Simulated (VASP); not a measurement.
# ErSc2Sb3 (Amm2) in VASP: a series of runs

The runs below take ErSc2Sb3 through single point, relaxation of cell and atoms, with PBE.

All numbers are computed with VASP 6.6.1; they aren't measurements. Logs are shortened: lines on timing, memory, paths and dates and some standing lists are left out, and cuts for length are marked.

## 1. The cell of the first run

Symmetry: Amm2, No. 38, orthorhombic system. The conventional cell has a = 4.313 Å, b = 4.182 Å, c = 16.347 Å, α = 90.00°, β = 90.00°, γ = 90.00°. Within 4.0 Å of Er (site symmetry mm2) lie 8 Sb at 3.00 to 3.47 Å and 4 Sc at 3.45 to 3.55 Å. Within 4.0 Å of Sc (site symmetry mm2) lie 8 Sb at 3.00 to 3.48 Å and 2 Sc at 3.39 Å and 2 Er at 3.45 Å. Within 4.0 Å of Sc (site symmetry mm2) lie 8 Sb at 3.01 to 3.52 Å and 2 Sc at 3.39 Å and 2 Er at 3.55 Å. Sb (site symmetry mm2) has 4 Er at 3.00 Å and 4 Sb at 3.42 to 3.49 Å and 4 Sc at 3.48 to 3.52 Å within 4.0 Å. Sb (site symmetry mm2) has 6 Sc at 3.01 to 3.41 Å and 2 Er at 3.44 Å and 4 Sb at 3.47 to 3.49 Å within 4.0 Å. Within 4.0 Å of Sb (site symmetry mm2) lie 6 Sc at 3.00 to 3.36 Å and 4 Sb at 3.42 to 3.47 Å and 2 Er at 3.47 Å.

The cell was generated, and may not be a known phase.

## 2. Single point, PBE

Input file INCAR:

```
PREC     = Accurate       # precision mode
ENCUT    = 500            # plane-wave cutoff, eV
EDIFF    = 1E-6           # SCF threshold, eV
ISMEAR   = 0              # smearing method
SIGMA    = 0.2            # smearing width, eV
LREAL    = False          # projectors in reciprocal space
LASPH    = True           # aspherical terms in the spheres
NELM     = 200            # most SCF steps
ALGO     = Normal         # electronic algorithm
ISIF     = 2              # what is computed and relaxed
LWAVE    = False          # write WAVECAR
LCHARG   = True           # write CHGCAR
GGA      = PE             # functional
LELF     = True           # ELF
LVHAR    = True         
NBANDS   = 32             # bands
GGA_COMPAT= False        
LMAXMIX  = 6              # l up to which the mixer works
```

Input file KPOINTS:

```
regular mesh
0
Gamma
  4 4 4
```

Input file POSCAR:

```
ErSc2Sb3
1.0
    4.3129414357      0.0000000000      0.0000000000
    0.0000000000      2.0912096372      8.1733780872
    0.0000000000     -2.0912096372      8.1733780872
Er Sc Sb
1 2 3
Direct
    0.0000000000      0.7491169257      0.7491169257
    0.0000000000      0.0813872215      0.0813872215
    0.5000000000      0.9217054732      0.9217054732
    0.5000000000      0.2482623157      0.2482623157
    0.0000000000      0.4163331360      0.4163331360
    0.5000000000      0.5829776680      0.5829776680
```

Potentials or basis: VASP PAW PBE potentials, release 64 (Er_3, Sc_sv, Sb), 4f in core.

The run is started by

```bash
$ cat potpaw_PBE.64/Er_3/POTCAR potpaw_PBE.64/Sc_sv/POTCAR potpaw_PBE.64/Sb/POTCAR > POTCAR
$ mpirun -np 1 vasp_std > vasp.out
```

OUTCAR:

```text
PREC = Accurate
   ENCUT = 500
   EDIFF = 1E-6
   ISMEAR = 0
   LREAL = False
   LASPH = True
   NELM = 200
   ISIF = 2
   GGA = PE

 ion  position               nearest neighbor table
   1  0.000  0.749  0.749-   4 3.00   4 3.00   4 3.00   4 3.00   5 3.44   5 3.44   2 3.45   2 3.45
                             6 3.47   6 3.47   3 3.55   3 3.55
   2  0.000  0.081  0.081-   6 3.00   6 3.00   6 3.00   6 3.00   3 3.39   3 3.39   5 3.41   5 3.41
                             1 3.45   1 3.45   4 3.48   4 3.48
   3  0.500  0.922  0.922-   5 3.01   5 3.01   5 3.01   5 3.01   6 3.36   6 3.36   2 3.39   2 3.39
                             4 3.52   4 3.52   1 3.55   1 3.55
   4  0.500  0.248  0.248-   1 3.00   1 3.00   1 3.00   1 3.00   6 3.42   6 3.42   2 3.48   2 3.48
                             5 3.49   5 3.49   3 3.52   3 3.52
   5  0.000  0.416  0.416-   3 3.01   3 3.01   3 3.01   3 3.01   2 3.41   2 3.41   1 3.44   1 3.44
                             6 3.47   6 3.47   4 3.49   4 3.49
   6  0.500  0.583  0.583-   2 3.00   2 3.00   2 3.00   2 3.00   3 3.36   3 3.36   4 3.42   4 3.42
                             1 3.47   1 3.47   5 3.47   5 3.47

  LATTYP: Found a base centered orthorhombic cell.
 ALAT       =     4.1824192744
 B/A-ratio  =     3.9084451132
 C/A-ratio  =     1.0312073355

  Lattice vectors:

 A1 = (   0.0000000000,   2.0912096372,  -8.1733780872)
 A2 = (   0.0000000000,   2.0912096372,   8.1733780872)
 A3 = (   4.3129414357,   0.0000000000,   0.0000000000)

Analysis of symmetry for initial positions (statically):
=====================================================================
 Subroutine PRICEL returns:
 Original cell was already a primitive cell.

 Routine SETGRP: Setting up the symmetry group for a
 base centered orthorhombic supercell.

 Subroutine GETGRP returns: Found  4 space group operations
 (whereof  4 operations were pure point group operations)
 out of a pool of  8 trial point group operations.

The static configuration has the point symmetry C_2v.

Analysis of symmetry for dynamics (positions and initial velocities):
=====================================================================
 Subroutine PRICEL returns:
 Original cell was already a primitive cell.

 Routine SETGRP: Setting up the symmetry group for a
 base centered orthorhombic supercell.

 Subroutine GETGRP returns: Found  4 space group operations
 (whereof  4 operations were pure point group operations)
 out of a pool of  8 trial point group operations.

The dynamic configuration has the point symmetry C_2v.

 Subroutine INISYM returns: Found  4 space group operations
 (whereof  4 operations are pure point group operations),
 and found     1 'primitive' translations

[... 105 lines left out ...]
   ISYM   =      2    0-nonsym 1-usesym 2-fastsym
   POTIM  = 0.5000    time-step for ionic-motion
   TEBEG  =    0.0;   TEEND  =   0.0 temperature during run
   PSTRESS=    0.0 pullay stress
   NELECT =      46.0000    total number of electrons
   NUPDOWN=      -1.0000    fix difference up-down
   EMIN   =  10.00;   EMAX   =-10.00  energy-range for DOS
   EFERMI =   0.00;   METHOD = LEGACY
   ISMEAR =     0;   SIGMA  =   0.20  broadening in eV -4-tet -1-fermi 0-gaus
   EFERMI_NEDOS =   21; number of points for ismear=-14 and -15
   IALGO  =     38    algorithm
   IMIX   =      4    mixing-type and parameters
     AMIX     =   0.40;   BMIX     =  1.00
     AMIX_MAG =   1.60;   BMIX_MAG =  1.00
  volume/ion in A,a.u.               =      24.57       165.82
  Fermi-wavevector in a.u.,A,eV,Ry     =   1.110350  2.098257 16.774309  1.232877
  Thomas-Fermi vector in A             =   2.246900
   LORBIT       =      0    0 simple, 1 ext, 2 COOP (PROOUT), +10 PAW based schemes
   GGA     = PE    functional components
   LHFCALC =     F    Hartree Fock is set to
   AEXX    =    0.0000 exact exchange contribution
   IVDW    =     0    specifies the selected vdW correction
   LEPSILON=     F    determine dielectric tensor
   LRPA    =     F    only Hartree local field effects (RPA)
 non-spin polarized calculation
 Gauss-broadening in eV      SIGMA  =   0.20
  energy-cutoff  :      500.00
  volume of cell :      147.44
 maximum number of plane-waves:      3764
 NGX is ok and might be reduce to    32
   NGX = 15   NGY = 31   NGZ = 31

 number of electron      46.0000004 magnetization

 Free energy of the ion-electron system (eV)
  ---------------------------------------------------
  ext. energy  EPLUGINS =         0.00000000
  ---------------------------------------------------
  free energy    TOTEN  =       -33.80030015 eV

  energy without entropy =      -33.71493213  energy(sigma->0) =      -33.75761614

 E-fermi :   7.0238     XC(G=0): -10.3701

 val. band max:        7.0063112512   @ k =   0.2500   0.2500   0.0000
 cond. band min:       7.0651674793   @ k =   0.2500   0.2500   0.2500
 fundamental gap:      0.0588562281
 Fermi energy:         7.0237594460

 k-point     1 :       0.0000    0.0000    0.0000
  band No.  band energies     occupation
      1     -43.2086      2.00000
      2     -42.9646      2.00000
      3     -21.8586      2.00000
      4     -21.8569      2.00000
      5     -21.8279      2.00000
      6     -21.6233      2.00000
[... 724 lines left out ...]
     31       9.4190      0.00000
     32       9.6256      0.00000

------------------------ aborting loop because EDIFF is reached ----------------------------------------

  FORCE on cell =-STRESS in cart. coord.  units (eV):
  Direction    XX          YY          ZZ          XY          YZ          ZX
  --------------------------------------------------------------------------------------
  -------------------------------------------------------------------------------------
  Total        0.6874141      0.3479849      0.2767374      0.0000000      0.0000000      0.0000000
  in kB        7.4700982      3.7815357      3.0072930      0.0000000      0.0000000      0.0000000
  external PRESSURE =       4.7529756 kB  Pullay stress =       0.0000000 kB

 VOLUME and BASIS-vectors are now :
 -----------------------------------------------------------------------------
  energy-cutoff  :      500.00
  volume of cell :      147.44
      direct lattice vectors                 reciprocal lattice vectors
     4.312941436  0.000000000  0.000000000     0.231860324  0.000000000  0.000000000
     0.000000000  2.091209637  8.173378087     0.000000000  0.239096067  0.061174216
     0.000000000 -2.091209637  8.173378087     0.000000000 -0.239096067  0.061174216

 POSITION                                       TOTAL-FORCE (eV/Angst)
 -----------------------------------------------------------------------------------
      0.00000      0.00000     12.24563         0.000000      0.000000      0.033392
      0.00000      0.00000      1.33042         0.000000      0.000000     -0.035021
      2.15647      0.00000     15.06689         0.000000      0.000000      0.054163
      2.15647      0.00000      4.05828         0.000000      0.000000     -0.001333
      0.00000      0.00000      6.80570         0.000000      0.000000     -0.055442
      2.15647      0.00000      9.52979         0.000000      0.000000      0.004240
 -----------------------------------------------------------------------------------
    total drift:                                0.000000      0.000000      0.000246

  FREE ENERGIE OF THE ION-ELECTRON SYSTEM (eV)
  ---------------------------------------------------
  free  energy   TOTEN  =       -33.8003001530 eV

  energy  without entropy=      -33.7149321300  energy(sigma->0) =      -33.75761614
```

stdout:

```text
POSCAR found type information on POSCAR ErScSb
 POSCAR found :  3 types and       6 ions
 scaLAPACK will be used
 LDA part: xc-table for (Slater+PW92), standard interpolation
 POSCAR, INCAR and KPOINTS ok, starting setup
 FFT: planning ... GRIDC
 FFT: planning ... GRID_SOFT
 FFT: planning ... GRID
 WAVECAR not read
 entering main loop
```

It took 3.9 min on 1 thread of Intel Xeon Platinum 8259CL at 2.50GHz (Skylake/Cascade Lake), shared host; peak memory 0.4 GiB.

What came out:

```
Free energy            : -33.8003 eV
Pressure               : 0.5 GPa
Largest force          : 0.055 eV/Å
Band gap on the k mesh : zero (bands 23 and 24 overlap by 0.91 eV)
```

Forces on the atoms (eV/Å):
```
Er   0.000  0.000  0.033
Sc   0.000  0.000 -0.035
Sc   0.000  0.000  0.054
Sb   0.000  0.000 -0.001
Sb   0.000  0.000 -0.055
Sb   0.000  0.000  0.004
```

Levels at points of the mesh, in eV from the Fermi level:
| k point | band 21 | band 22 | band 23 | band 24 | band 25 | band 26 |
| --- | --- | --- | --- | --- | --- | --- |
| (0.00, 0.00, 0.00) | -1.09 | -0.91 | -0.89 | -0.55 | 0.12 | 0.73 |
| (0.50, 0.00, 0.00) | -1.62 | -1.48 | -0.37 | 0.56 | 0.79 | 1.20 |
| (0.00, 0.50, 0.00) | -1.36 | -1.35 | 0.36 | 0.47 | 0.61 | 1.14 |
| (0.50, 0.50, 0.00) | -2.07 | -1.65 | -0.66 | -0.23 | 0.65 | 0.67 |
| (0.00, 0.50, 0.50) | -1.06 | -0.73 | -0.60 | -0.14 | 0.30 | 0.65 |
| (0.50, 0.50, 0.50) | -1.81 | -1.65 | -0.07 | 0.75 | 0.89 | 1.18 |

Caveat: the k points lie up to 0.39 Å⁻¹ apart, too coarse for converged energies and pressures of a metal; spin-orbit coupling is left out, which moves the levels of the heavy elements; the 4f electrons are frozen in the core, so they carry no moment and show no levels. Spin polarisation is off, so any magnetic state and its effect on volume and gap are missing.

## 3. Relaxation of cell and atoms, PBE

Input file INCAR:

```
SYSTEM = ErSc2Sb3
ALGO = Normal ; EDIFF = 1E-7
EDIFFG = -0.08 ; ENCUT = 500
GGA = PE ; GGA_COMPAT = .FALSE.
IBRION = 2 ; ISIF = 3
ISMEAR = 0 ; LASPH = .TRUE.
LCHARG = .FALSE. ; LMAXMIX = 6
LREAL = .FALSE. ; LWAVE = .FALSE.
NELM = 200 ; NELMIN = 4
NSW = 36 ; PREC = Accurate
SIGMA = 0.2
```

Input file KPOINTS:

```
k-points
0
G
  4 4 4
  0 0 0
```

Input file POSCAR:

```
ErSc2Sb3
1.0
    4.2753182900      0.0000000000      0.0000000000
    0.0000000000      2.1540305000      8.0108366700
    0.0000000000     -2.1540305000      8.0108366700
Er Sc Sb
1 2 3
Direct
    0.0000000000      0.7513443200      0.7513443200
    0.0000000000      0.0971984600      0.0971984600
    0.5000000000      0.9037692500      0.9037692500
    0.5000000000      0.2480465800      0.2480465800
    0.0000000000      0.4381531800      0.4381531800
    0.5000000000      0.5612709500      0.5612709500
```

Potentials or basis: VASP PAW PBE potentials, release 64 (Er_3, Sc_sv, Sb), 4f in core.

The run is started by

```bash
$ cat potpaw_PBE.64/Er_3/POTCAR potpaw_PBE.64/Sc_sv/POTCAR potpaw_PBE.64/Sb/POTCAR > POTCAR
$ mpirun -np 1 vasp_std > vasp.out
```

Run time: 34 min. Hardware: 1 thread of AMD EPYC 7R43 (Zen 3), shared host; peak memory 0.37 GiB.

Results (log left out):

| Item | Value |
| --- | --- |
| Free energy | -33.8015 eV |
| Relaxed volume | 24.79 Å³/atom |
| Relaxed cell | a = 4.334 Å, b = 8.474 Å, c = 8.474 Å, α = 28.55°, β = 90.00°, γ = 90.00° |
| Space group after relaxing (to 0.1 Å) | Amm2 (No. 38) |
| Energy gained by relaxing | 150.6 meV/atom |
| Ionic steps | 12 |
| Pressure after relaxing | -0.1 GPa |
| Largest force after relaxing | 0.067 eV/Å |
| Band gap on the k mesh | zero (bands 23 and 24 overlap by 0.89 eV) |

Forces in eV/Å, atoms in the order of the input:
```
Er   0.000  0.000  0.007
Sc   0.000  0.000 -0.019
Sc   0.000  0.000  0.067
Sb   0.000  0.000  0.014
Sb   0.000  0.000 -0.051
Sb   0.000  0.000 -0.018
```

Stress tensor (GPa, compression positive):
```
 0.07  0.00  0.00
 0.00 -0.02  0.00
 0.00  0.00 -0.28
```

Step by step:
| step | energy change (eV) | largest force (eV/Å) | pressure (GPa) | volume (Å³) |
| --- | --- | --- | --- | --- |
| 1 | 0.0000 | 1.9121 | 1.70 | 147.55 |
| 2 | -0.4043 | 1.1782 | -1.46 | 153.10 |
| 3 | -0.5148 | 0.7016 | -3.34 | 157.80 |
| 4 | -0.7217 | 0.5086 | 1.19 | 147.35 |
| 5 | -0.7225 | 0.5110 | 0.92 | 147.86 |
| 6 | -0.8202 | 0.3993 | 0.63 | 147.79 |
| 7 | -0.8680 | 0.3564 | 0.37 | 147.59 |
| 8 | -0.8692 | 0.3676 | 0.39 | 147.62 |
| 9 | -0.8840 | 0.2694 | -0.52 | 149.49 |
| 10 | -0.8856 | 0.2272 | -0.91 | 150.36 |
| 11 | -0.8945 | 0.1769 | -0.66 | 149.83 |
| 12 | -0.9034 | 0.0671 | -0.08 | 148.71 |

Final structure:
```xyz
6
Lattice="4.3341 0.0000 0.0000 0.0000 2.0891 8.2121 0.0000 -2.0891 8.2121" Properties=species:S:1:pos:R:3 pbc="T T T"
Er    0.0000    0.0000   12.3111
Sc    0.0000    0.0000    1.3237
Sc    2.1670    0.0000   15.1303
Sb    2.1670    0.0000    4.0763
Sb    0.0000    0.0000    6.8433
Sb    2.1670    0.0000    9.5846
```

Levels at points of the mesh, in eV from the Fermi level:
| k point | band 20 | band 21 | band 22 | band 23 | band 24 | band 25 | band 26 | band 27 |
| --- | --- | --- | --- | --- | --- | --- | --- | --- |
| (0.00, 0.00, 0.00) | -1.15 | -1.10 | -0.93 | -0.88 | -0.54 | 0.15 | 0.73 | 0.97 |
| (0.50, 0.00, 0.00) | -1.66 | -1.62 | -1.45 | -0.38 | 0.59 | 0.75 | 1.16 | 1.21 |
| (0.00, 0.50, 0.00) | -2.50 | -1.36 | -1.36 | 0.35 | 0.47 | 0.57 | 1.13 | 1.35 |
| (0.50, 0.50, 0.00) | -2.60 | -2.04 | -1.66 | -0.66 | -0.23 | 0.63 | 0.65 | 1.38 |
| (0.00, 0.50, 0.50) | -1.50 | -1.03 | -0.71 | -0.55 | -0.14 | 0.28 | 0.66 | 0.88 |
| (0.50, 0.50, 0.50) | -2.04 | -1.83 | -1.61 | -0.08 | 0.72 | 0.91 | 1.16 | 1.17 |

Caveat: the k points lie up to 0.39 Å⁻¹ apart in the final cell, too coarse for converged energies and pressures of a metal; spin-orbit coupling is left out, which moves the levels of the heavy elements; the 4f electrons are frozen in the core, so they carry no moment and show no levels; the relaxation stopped at a loose force limit of 0.08 eV/Å, so its end isn't a converged minimum. Spin polarisation is off, so any magnetic state and its effect on volume and gap are missing.

The gap in the log of VASP goes by the Fermi energy; the results here count the filled bands.